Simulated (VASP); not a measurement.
Wanted: the native input for a VASP 6.6.1 run.

```yaml
Task: single point
Functional: PBE
Potentials_or_basis: VASP PAW PBE potentials, release 64 (Cr_pv)
Cutoff: 520 eV
k_mesh: 20 × 20 × 20
Occupations: gaussian, width 0.1 eV
Spin: no spin polarisation
Dipole_correction: no
Further_INCAR_settings: ALGO = Normal; EDIFF = 1e-06; NBANDS = 12
```

The structure of Cr lies in POSCAR:

```
Cr
1.0
   -1.4518419962      1.4518419962      1.4518419962
    1.4518419962     -1.4518419962      1.4518419962
    1.4518419962      1.4518419962     -1.4518419962
Cr
1
Direct
    0.0000000000      0.0000000000      0.0000000000
```

This cell differs from its parent crystal: volume scaled by 1.06.

One way to write it, as run:

INCAR

```
PREC     = Accurate       # precision mode
ENCUT    = 520            # plane-wave cutoff, eV
EDIFF    = 1E-6           # SCF threshold, eV
ISMEAR   = 0              # smearing method
SIGMA    = 0.1            # smearing width, eV
LREAL    = F              # projectors in reciprocal space
LASPH    = T              # aspherical terms in the spheres
NELM     = 100            # most SCF steps
ALGO     = Normal         # electronic algorithm
ISIF     = 2              # what is computed and relaxed
LWAVE    = F              # write WAVECAR
LCHARG   = F              # write CHGCAR
GGA      = PE             # functional
NBANDS   = 12             # bands
```

KPOINTS

```
Automatic mesh
0
Gamma
  20 20 20
```

Potentials or basis: VASP PAW PBE potentials, release 64 (Cr_pv).

Launch:

```console
$ cat potpaw_PBE.64/Cr_pv/POTCAR > POTCAR
$ mpirun -np 1 vasp_std > vasp.out
```

It gave:

```yaml
Pressure: -13.7 GPa
Band_gap_on_the_k_mesh: zero (band 6 reaches 12.41 eV, above the bottom of band 7 at 9.32 eV)
```

Caveat: the run has no spin polarisation.

Run time: 24 s on 1 thread of Intel Xeon 6975P-C (shared host), peak memory 0.16 GiB.
